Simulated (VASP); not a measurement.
# PtSe2 in VASP: notebook, part 2 of 2

VASP 6.6.1.

## (4) Single point, PBE+D3(BJ)

This run uses another cell than the first one, of 116.76 Å³/atom, 1.718 times its volume.

Input file INCAR:

```
ALGO = Normal ; DIPOL = 0.5 0.5 0.500
EDIFF = 1E-6 ; ENCUT = 400
GGA = PE ; GGA_COMPAT = False
IDIPOL = 3 ; ISIF = 2
ISMEAR = 0 ; IVDW = 12
LASPH = True ; LCHARG = False
LDIPOL = True ; LREAL = False
LWAVE = False ; NBANDS = 18
NELM = 120 ; NELMDL = -8
PREC = Accurate ; SIGMA = 0.1
```

Input file KPOINTS:

```
k-points
0
Gamma
  15 15 1
```

Input file POSCAR:

```
PtSe2
1.0
    3.5551525424      0.0000000000      0.0000000000
   -1.7775762712      3.0788524161      0.0000000000
    0.0000000000      0.0000000000     32.0000000000
Pt Se
1 2
Direct
    0.0000000000      0.0000000000      0.5000000000
    0.3333333333      0.6666666667      0.5474407567
    0.3333333333      0.6666666667      0.4525592433
```

Potentials or basis: VASP PAW PBE potentials, release 64 (Pt, Se).

On the command line:

```bash
$ cat potpaw_PBE.64/Pt/POTCAR potpaw_PBE.64/Se/POTCAR > POTCAR
$ mpirun -np 1 vasp_std > vasp.out
```

OUTCAR:

```text
EDIFF = 1E-6
   ENCUT = 400
   GGA = PE
   ISIF = 2
   ISMEAR = 0
   IVDW = 12
   LASPH = True
   LREAL = False
   NELM = 120
   NELMDL = -8
   PREC = Accurate
 IVDW          = 12

 ion  position               nearest neighbor table
   1  0.000  0.000  0.500-   2 2.55   3 2.55   2 2.55   3 2.55   2 2.55   3 2.55
   2  0.333  0.667  0.547-   1 2.55   1 2.55   1 2.55
   3  0.333  0.667  0.453-   1 2.55   1 2.55   1 2.55

  LATTYP: Found a hexagonal cell.
 ALAT       =     3.5551525424
 C/A-ratio  =     9.0010202427

  Lattice vectors:

[... 706 lines left out ...]
  FORCE on cell =-STRESS in cart. coord.  units (eV):
  Direction    XX          YY          ZZ          XY          YZ          ZX
  --------------------------------------------------------------------------------------
  -------------------------------------------------------------------------------------
  Total       0.01146     0.01146    -0.17443     0.00000     0.00000     0.00000
  in kB       0.05244     0.05244    -0.79788     0.00000     0.00000     0.00000
  external pressure =       -0.23 kB  Pullay stress =        0.00 kB

 VOLUME and BASIS-vectors are now :
 -----------------------------------------------------------------------------
  energy-cutoff  :      400.00
  volume of cell :      350.27
      direct lattice vectors                 reciprocal lattice vectors
     3.555152542  0.000000000  0.000000000     0.281281883  0.162398171  0.000000000
    -1.777576271  3.078852416  0.000000000     0.000000000  0.324796341  0.000000000
     0.000000000  0.000000000 32.000000000     0.000000000  0.000000000  0.031250000

 POSITION                                       TOTAL-FORCE (eV/Angst)
 -----------------------------------------------------------------------------------
      0.00000      0.00000     16.00000        -0.000000      0.000000      0.000000
     -0.00000      2.05257     17.51810         0.000000     -0.000000     -0.048111
     -0.00000      2.05257     14.48190         0.000000     -0.000000      0.048111
 -----------------------------------------------------------------------------------
    total drift:                                0.000000     -0.000000     -0.000000

  FREE ENERGIE OF THE ION-ELECTRON SYSTEM (eV)
  ---------------------------------------------------
  free  energy   TOTEN  =       -13.8577749446 eV

  energy  without entropy=      -13.8510920815  energy(sigma->0) =      -13.85443351

 vacuum level on the upper side and lower side of the slab         1.872         1.872
```

stdout:

```text
POSCAR found type information on POSCAR PtSe
 POSCAR found :  2 types and       3 ions
 scaLAPACK will be used
 LDA part: xc-table for (Slater+PW92), standard interpolation
 POSCAR, INCAR and KPOINTS ok, starting setup
 FFT: planning ... GRIDC
 FFT: planning ... GRID_SOFT
 FFT: planning ... GRID
 WAVECAR not read
 entering main loop
```

It took 3.9 min on 1 thread of Intel Xeon 8259CL, shared host; peak memory 0.42 GiB.

What came out:

* Free energy: -13.8578 eV
* Largest force: 0.048 eV/Å
* Band gap on the k mesh: zero (band 11 reaches -2.12 eV, above the bottom of band 12 at -3.10 eV)
* Dispersion energy per atom: -0.313 eV

Forces in eV/Å, atoms in the order of the input:
```
Pt   0.000  0.000  0.000
Se   0.000  0.000 -0.048
Se   0.000  0.000  0.048
```

Caveat: spin-orbit coupling is left out, which moves the levels of the heavy elements.

## (5) Single point, PBE+D3(BJ)

This run uses another cell than the first one, of 117.46 Å³/atom, 1.728 times its volume.

Input file INCAR:

```
  ALGO = Normal
  DIPOL = 0.5 0.5 0.500
  EDIFF = 1E-6
  ENCUT = 400
  GGA = PE
  GGA_COMPAT = False
  IDIPOL = 3
  ISIF = 2
  ISMEAR = 0
  IVDW = 12
  LASPH = True
  LCHARG = False
  LDIPOL = True
  LREAL = False
  LWAVE = False
  NBANDS = 18
  NELM = 120
  NELMDL = -8
  PREC = Accurate
  SIGMA = 0.1
```

KPOINTS is that of step 4.

Input file POSCAR:

```
PtSe2
1.0
    3.5659183188      0.0000000000      0.0000000000
   -1.7829591594      3.0881758519      0.0000000000
    0.0000000000      0.0000000000     32.0000000000
Pt Se
1 2
Direct
    0.0000000000      0.0000000000      0.5000000000
    0.3333333333      0.6666666667      0.5471036114
    0.3333333333      0.6666666667      0.4528963886
```

On the command line:

```bash
$ cat potpaw_PBE.64/Pt/POTCAR potpaw_PBE.64/Se/POTCAR > POTCAR
$ mpirun -np 1 vasp_std > vasp.out
```

Run time: 4.1 min. Hardware: 1 thread of Intel Xeon 8259CL, shared host; peak memory 0.42 GiB.

The run converged. Its results:

| Property | Result |
| --- | --- |
| Free energy | -13.8584 eV |
| Band gap on the k mesh | zero (band 11 reaches -2.15 eV, above the bottom of band 12 at -3.12 eV) |
| Dispersion energy per atom | -0.311 eV |

Levels at points of the mesh, in eV from the Fermi level:
| k point | band 7 | band 8 | band 9 | band 10 | band 11 | band 12 | band 13 | band 14 | band 15 | band 16 |
| --- | --- | --- | --- | --- | --- | --- | --- | --- | --- | --- |
| (0.00, 0.00, 0.00) | -4.30 | -2.67 | -1.78 | 0.66 | 0.66 | 0.88 | 0.88 | 2.84 | 4.31 | 4.38 |

Caveat: spin-orbit coupling is left out, which moves the levels of the heavy elements.

## (6) Summary

| cell | k mesh | gap on the mesh (eV) | largest force (eV/Å) |
| --- | --- | --- | --- |
| a = 3.566, b = 3.566, c = 18.515 Å, angles 90.0, 90.0, 120.0°, 3 atoms | 9 × 9 × 1 | none | 0.03 |
| a = 3.555, b = 3.555, c = 32.000 Å, angles 90.0, 90.0, 120.0°, 3 atoms | 9 × 9 × 1 | none | - |
| a = 3.555, b = 3.555, c = 32.000 Å, angles 90.0, 90.0, 120.0°, 3 atoms | 15 × 15 × 1 | none | 0.05 |
| a = 3.566, b = 3.566, c = 32.000 Å, angles 90.0, 90.0, 120.0°, 3 atoms | 15 × 15 × 1 | none | - |

Alike in all rows: task single point; level PBE+D3(BJ); potentials or basis VASP PAW PBE potentials, release 64 (Pt, Se); no spin polarisation; cutoff (eV) 400; smearing gaussian 0.1 eV.

Caveats: spin-orbit coupling is left out, which moves the levels of the heavy elements.

Total energies depend on the potentials used, so only differences within one code and one set of settings carry meaning.
